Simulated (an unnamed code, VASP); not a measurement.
# Two plane-wave programs on Be16H

```
CELL_PARAMETERS angstrom
-2.29000 -3.96640 0.00000
3.43500 -1.98320 0.00000
0.00000 0.00000 7.17686
ATOMIC_POSITIONS crystal
Be 0.74974 0.49313 0.00472
Be 0.49840 0.33494 0.24935
Be 0.75028 0.50700 0.49557
Be 0.49254 0.33945 0.75455
Be 0.49840 0.99822 0.00087
Be 0.24943 0.83003 0.24746
Be 0.49244 0.99376 0.49554
Be 0.24890 0.83237 0.75231
Be 0.24945 0.50288 0.00271
Be 0.00060 0.33490 0.24974
Be 0.24893 0.50069 0.49791
Be 0.00755 0.33847 0.75477
Be 0.00060 0.99825 0.00047
Be 0.74973 0.84015 0.24538
Be 0.00764 0.99468 0.49533
Be 0.75029 0.82655 0.75436
H 0.74192 0.16584 0.62558
```

Alike in both runs: functional LDA; k mesh 3 × 3 × 2; occupations fermi-dirac, width 0.1 eV; no spin polarisation.

The unnamed code relaxed the structure, and its values are those at the end. VASP's run is a single point on that final structure, the one shown.

```csv
,VASP,unnamed code
version,VASP 6.6.1,unnamed code
potentials or method,"VASP PAW LDA potentials, release 64 (Be, H)","scalar-relativistic, plane waves, PAW"
plane-wave cutoff (eV),520,420
valence electrons in the cell,33,33
```

```csv
,VASP,unnamed code,unnamed code less VASP
rms of the force components (eV/Å),0.014,0.014,-0.0001
```

LDA's correlation is that of Perdew and Zunger in VASP and of Perdew and Wang (1992) in the unnamed code.

The k mesh is coarse, so the values compare programs but aren't converged.

How long it took:

|  | unnamed code | VASP |
| --- | --- | --- |
| wall time | 8.8 s | not given |
| run on | 1 thread | 1 core |
| processor | Arm Neoverse V1 | Intel Xeon Platinum 8488C (Sapphire Rapids) |
| launch command | `dft run input.yaml --threads 1 --pin off --max-ram 3072MiB --backend cpu --events-out ev --progress --plain --runs-dir out` | `mpirun -np 1 vasp_std > vasp.out` |

Each run was timed once on a shared host, so it is rough. The unnamed code's time covers its whole relaxation, of 3 steps. The unnamed code was a development build.
